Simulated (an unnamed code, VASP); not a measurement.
# One calculation of SiGe, two programs

POSCAR

```
SiGe
1.0
    3.9064373030      0.0000000000      0.0000000000
   -1.9532186515      3.3830739427      0.0000000000
    0.0000000000      0.0000000000      6.5445281949
Ge Si
2 2
Direct
    0.3333333333      0.6666666667      0.0012193843
    0.6666666667      0.3333333333      0.5012193843
    0.3333333333      0.6666666667      0.3737806157
    0.6666666667      0.3333333333      0.8737806157
```

The input INCAR.step1:

```
PREC     = Accurate       # precision mode
ENCUT    = 520            # plane-wave cutoff, eV
ISMEAR   = 0              # smearing method
SIGMA    = 0.01           # smearing width, eV
LREAL    = False          # projectors in reciprocal space
LASPH    = True           # aspherical terms in the spheres
NELM     = 80             # most SCF steps
NBANDS   = 26             # bands
GGA      = PE             # functional
ALGO     = Normal         # electronic algorithm
EDIFF    = 1E-4           # SCF threshold, eV
LWAVE    = True           # write WAVECAR
LCHARG   = False          # write CHGCAR
```

The input INCAR.step2:

```
PREC     = Accurate       # precision mode
ENCUT    = 520            # plane-wave cutoff, eV
EDIFF    = 1E-7           # SCF threshold, eV
ISMEAR   = 0              # smearing method
SIGMA    = 0.01           # smearing width, eV
LREAL    = False          # projectors in reciprocal space
LASPH    = True           # aspherical terms in the spheres
NELM     = 80             # most SCF steps
ALGO     = Normal         # electronic algorithm
ISIF     = 2              # what is computed and relaxed
LWAVE    = False          # write WAVECAR
LCHARG   = False          # write CHGCAR
METAGGA  = R2SCAN         # meta-GGA
LMIXTAU  = True         
NBANDS   = 26             # bands
ISTART   = 1
```

Contents of KPOINTS:

```
regular mesh
0
Gamma
  12 12 4
```

Input for the unnamed code:

```yaml
crystal:
  lattice:
    - [3.906437303, 0.0, 0.0]
    - [-1.9532186515, 3.3830739427, 0.0]
    - [0.0, 0.0, 6.5445281949]
  atoms:
    - { symbol: Ge, position: [0.3333333333, 0.6666666667, 0.0012193843] }
    - { symbol: Ge, position: [0.6666666667, 0.3333333333, 0.5012193843] }
    - { symbol: Si, position: [0.3333333333, 0.6666666667, 0.3737806157] }
    - { symbol: Si, position: [0.6666666667, 0.3333333333, 0.8737806157] }
kpoints:
  mp_grid: { grid: [12, 12, 4] }
  band_path:
    path:
      - [0.0, 0.0, 0.0]
      - [0.5, 0.0, 0.0]
      - [0.3333333333, 0.3333333333, 0.0]
      - [0.0, 0.0, 0.5]
      - [0.5, 0.0, 0.5]
      - [0.3333333333, 0.3333333333, 0.5]
      - [0.0, 0.432292, 0.361979]
    npoints: 1
hamiltonian:
  xc: r2scan
scf:
  occupations: { method: fixed }
  n_extra_bands: 5
output:
  forces: true
  stress: true
  eigenvalues: true
```

Change from the starting cell: uniaxial_z strain +1.5%.

Alike in both runs: task single point; functional r2SCAN; k mesh 12 × 12 × 4; no spin polarisation.

|  | VASP | unnamed code |
| --- | --- | --- |
| version | VASP 6.6.1 | unnamed code |
| potentials or method | VASP PAW PBE potentials, release 64 (Ge_d, Si) | plane waves, PAW |
| plane-wave cutoff (eV) | 520 | 500 |
| occupations | gaussian, width 0.01 eV | fixed |
| valence electrons in the cell | 36 | 36 |

```tsv
	VASP	unnamed code	unnamed code less VASP
gap on the k mesh at the Fermi level (eV)	0.73	0.73	0.000
pressure (GPa)	-1.3	-1.2	+0.04
traceless stress, the component that is largest in VASP (GPa)	-1.56	-1.56	+0.006
```

VASP's potentials were made for PBE, not for r2SCAN.

Cost of the runs:

- unnamed code: 12 s of wall time on 2 threads of an Arm Neoverse V2, started by `dft run input.yaml --threads 2 --pin off --max-ram 2211MiB --backend cpu --events-out ev --progress --plain --runs-dir out`.

Each time is that of a single run on a shared host, so it is rough. A run may also have computed things that aren't shown. The unnamed code was a development build.
